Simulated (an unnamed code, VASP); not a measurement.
# Two plane-wave programs on WS2

Contents of POSCAR:

```
WS2
1.0
    1.5790000000      0.9116360751      6.1633333333
   -1.5790000000      0.9116360751      6.1633333333
    0.0000000000     -1.8232721501      6.1633333333
W S
1 2
Direct
    0.0000000000      0.0000000000      0.0000000000
    0.5810000000      0.5810000000      0.5810000000
    0.7503000000      0.7503000000      0.7503000000
```

The input INCAR.step1:

```
SYSTEM = WS2
PREC     = Accurate       ! precision mode
ENCUT    = 520            ! plane-wave cutoff, eV
ISMEAR   = -1             ! smearing method
SIGMA    = 0.05           ! smearing width, eV
LREAL    = .FALSE.        ! projectors in reciprocal space
LASPH    = .TRUE.         ! aspherical terms in the spheres
NELM     = 80             ! most SCF steps
NBANDS   = 20             ! bands
GGA      = PE             ! functional
ALGO     = Normal         ! electronic algorithm
EDIFF    = 1E-4           ! SCF threshold, eV
LWAVE    = .TRUE.         ! write WAVECAR
LCHARG   = .FALSE.        ! write CHGCAR
```

Contents of INCAR.step2:

```
SYSTEM = WS2
PREC     = Accurate       ! precision mode
ENCUT    = 520            ! plane-wave cutoff, eV
EDIFF    = 1E-6           ! SCF threshold, eV
ISMEAR   = -1             ! smearing method
SIGMA    = 0.05           ! smearing width, eV
LREAL    = .FALSE.        ! projectors in reciprocal space
LASPH    = .TRUE.         ! aspherical terms in the spheres
NELM     = 80             ! most SCF steps
ALGO     = Normal         ! electronic algorithm
ISIF     = 2              ! what is computed and relaxed
LWAVE    = .FALSE.        ! write WAVECAR
LCHARG   = .TRUE.         ! write CHGCAR
METAGGA  = R2SCAN         ! meta-GGA
LMIXTAU  = .TRUE.       
LELF     = .TRUE.         ! ELF
LVHAR    = .TRUE.       
NBANDS   = 20             ! bands
ISTART   = 1
```

The input KPOINTS:

```
regular mesh
0
G
  10 10 10
  0 0 0
```

The input input.yaml:

```yaml
crystal:
  lattice:
    - [1.579, 0.9116360751, 6.1633333333]
    - [-1.579, 0.9116360751, 6.1633333333]
    - [0.0, -1.8232721501, 6.1633333333]
  atoms:
    - { symbol: W, position: [0.0, 0.0, 0.0] }
    - { symbol: S, position: [0.581, 0.581, 0.581] }
    - { symbol: S, position: [0.7503, 0.7503, 0.7503] }
hamiltonian:
  xc: r2scan
  pseudopotentials: { kind: paw }
kpoints:
  mp_grid: { grid: [10, 10, 10] }
scf:
  occupations: { method: fermi_dirac, width: 0.05 }
output:
  forces: true
  stress: true
  eigenvalues: true
```

Alike in both runs: task single point; functional r2SCAN; k mesh 10 × 10 × 10; occupations fermi-dirac, width 0.05 eV; no spin polarisation.

|  | VASP | unnamed code |
| --- | --- | --- |
| version | VASP 6.6.1 | unnamed code |
| potentials or method | VASP PAW PBE potentials, release 64 (W_sv, S) | unnamed-code PAW |
| plane-wave cutoff (eV) | 520 | 500 |
| valence electrons in the cell | 26 | 26 |

The unnamed code gave:

| Item | Value |
| --- | --- |
| gap on the k mesh at the Fermi level (eV) | 1.17 |
| least direct gap on the mesh (eV) | 2.37 |
| pressure (GPa) | 2.6 |
| traceless stress, the component that is largest in VASP (GPa) | -0.74 |
| rms of the force components (eV/Å) | 0.255 |

Problem. Which values does VASP return?

Solution. gap on the k mesh at the Fermi level (eV): 1.19; least direct gap on the mesh (eV): 2.37; pressure (GPa): 2.8; traceless stress, the component that is largest in VASP (GPa): -0.80; rms of the force components (eV/Å): 0.254.

VASP's potentials were made for PBE, not for r2SCAN. Atom by atom the forces differ by 0.011 eV/Å (rms over components).

Spin-orbit coupling is off throughout.

How long it took:

- unnamed code: 11 s of wall time on 2 threads of an Arm Neoverse V2, started by `dft run input.yaml --threads 2 --pin off --max-ram 5632MiB --backend cpu --events-out ev --progress --plain --runs-dir out`.

Each time is that of a single run on a shared host, so it is rough. A time includes anything else that the run computed. The unnamed code was a development build.
